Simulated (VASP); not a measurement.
Write the native input for VASP 6.6.1 that does the following.

| Quantity | Value |
| --- | --- |
| Task | single point |
| Functional | r2SCAN |
| Potentials or basis | VASP PAW PBE potentials, release 64 (Rh_pv, Ba_sv) |
| Cutoff | 550 eV |
| k mesh | 5 × 5 × 5 |
| Occupations | fermi-dirac, width 0.1 eV |
| Spin | no spin polarisation |
| Dipole correction | no |
| Further INCAR settings | ALGO = Normal; EDIFF = 1e-06; NBANDS = 24 |

Ba2Rh:

```xyz
3
Lattice="0.0000 3.7560 3.7560 3.7560 0.0000 3.7560 3.7560 3.7560 0.0000" Properties=species:S:1:pos:R:3 pbc="T T T"
Rh    0.0000    0.0000    0.0000
Ba    1.8780    1.8780    1.8780
Ba    5.6341    5.6341    5.6341
```

These files were run (other wordings do the same):

POSCAR

```
Ba2Rh
1.0
    0.0000000000      3.7560432159      3.7560432159
    3.7560432159      0.0000000000      3.7560432159
    3.7560432159      3.7560432159      0.0000000000
Rh Ba
1 2
Direct
    0.0000000000      0.0000000000      0.0000000000
    0.2500000000      0.2500000000      0.2500000000
    0.7500000000      0.7500000000      0.7500000000
```

INCAR.step1

```
  ALGO = Normal
  EDIFF = 1E-5
  ENCUT = 550
  GGA = PE
  GGA_COMPAT = False
  ISMEAR = -1
  LASPH = True
  LCHARG = False
  LREAL = False
  LWAVE = True
  NBANDS = 24
  NELM = 120
  PREC = Accurate
  SIGMA = 0.1
```

INCAR.step2

```
  ALGO = Normal
  EDIFF = 1E-6
  ENCUT = 550
  GGA_COMPAT = False
  ISIF = 2
  ISMEAR = -1
  ISTART = 1
  LASPH = True
  LCHARG = False
  LMIXTAU = True
  LREAL = False
  LWAVE = False
  METAGGA = R2SCAN
  NBANDS = 24
  NELM = 120
  PREC = Accurate
  SIGMA = 0.1
```

KPOINTS

```
k-points
0
Gamma
  5 5 5
```

Potentials or basis: VASP PAW PBE potentials, release 64 (Rh_pv, Ba_sv).

Command:

```sh
$ cat potpaw_PBE.64/Rh_pv/POTCAR potpaw_PBE.64/Ba_sv/POTCAR > POTCAR
$ cp INCAR.step1 INCAR
$ mpirun -np 1 vasp_std > vasp.out
$ cp INCAR.step2 INCAR
$ mpirun -np 1 vasp_std > vasp.out
```

Results of the run:

* Pressure: 0.9 GPa
* Band gap on the k mesh: zero (an odd number of electrons rules out a gap without spin polarisation)

Caveat: the PAW data sets were made with another functional, which shifts forces and pressure a little; spin-orbit coupling is left out, which moves the levels of the heavy elements.

Run time: 2.7 min on 1 thread of Intel Xeon 8481C (shared host), peak memory 0.29 GiB.
